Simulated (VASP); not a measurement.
Set up this calculation in VASP 6.6.1, as the native input.

- Task: single point
- Functional: PBEsol
- Potentials or basis: VASP PAW PBE potentials, release 64 (Si, C)
- Cutoff: 600 eV
- k mesh: 8 × 8 × 6
- Occupations: gaussian, width 0.01 eV
- Spin: no spin polarisation
- Dipole correction: no
- Further INCAR settings: ALGO = Normal; EDIFF = 1e-06; NBANDS = 16

The structure of SiC lies in POSCAR:

```
SiC
1.0
    3.0757714184      0.0076894286      0.0076894286
   -1.5312264688      2.6598514703      0.0028145262
    0.0126188426      0.0126188426      5.0475370447
Si C
2 2
Direct
    0.3328510887      0.6663778977      0.0045902337
    0.6663605792      0.3330449420      0.5045876125
    0.3330058785      0.6669621233      0.3804138902
    0.6677824536      0.3336150370      0.8804082635
```

This cell differs from its parent crystal: equal xy, yz and zx engineering shears of +0.5 %.

The input as run:

INCAR

```
SYSTEM = SiC
PREC     = Accurate       ! precision mode
ENCUT    = 600            ! plane-wave cutoff, eV
EDIFF    = 1E-6           ! SCF threshold, eV
ISMEAR   = 0              ! smearing method
SIGMA    = 0.01           ! smearing width, eV
LREAL    = .FALSE.        ! projectors in reciprocal space
LASPH    = .TRUE.         ! aspherical terms in the spheres
NELM     = 120            ! most SCF steps
ALGO     = Normal         ! electronic algorithm
ISIF     = 2              ! what is computed and relaxed
LWAVE    = .FALSE.        ! write WAVECAR
LCHARG   = .TRUE.         ! write CHGCAR
GGA      = PS             ! functional
LELF     = .TRUE.         ! ELF
LVHAR    = .TRUE.       
NBANDS   = 16             ! bands
GGA_COMPAT= .FALSE.
```

KPOINTS

```
regular mesh
0
G
  8 8 6
  0 0 0
```

Potentials or basis: VASP PAW PBE potentials, release 64 (Si, C).

Run with:

```sh
$ cat potpaw_PBE.64/Si/POTCAR potpaw_PBE.64/C/POTCAR > POTCAR
$ mpirun -np 1 vasp_std > vasp.out
```

Results of the run:

The pressure is 0.3 GPa and the band gap on the k mesh is 2.34 eV (least direct gap 3.83 eV).

Caveat: the cell differs from its parent crystal (equal xy, yz and zx engineering shears of +0.5 %); the PAW data sets were made with another functional, which shifts forces and pressure a little.

Wall time 2.9 min on 1 thread of Intel Xeon 8259CL, on a shared host, peak memory 0.27 GiB.
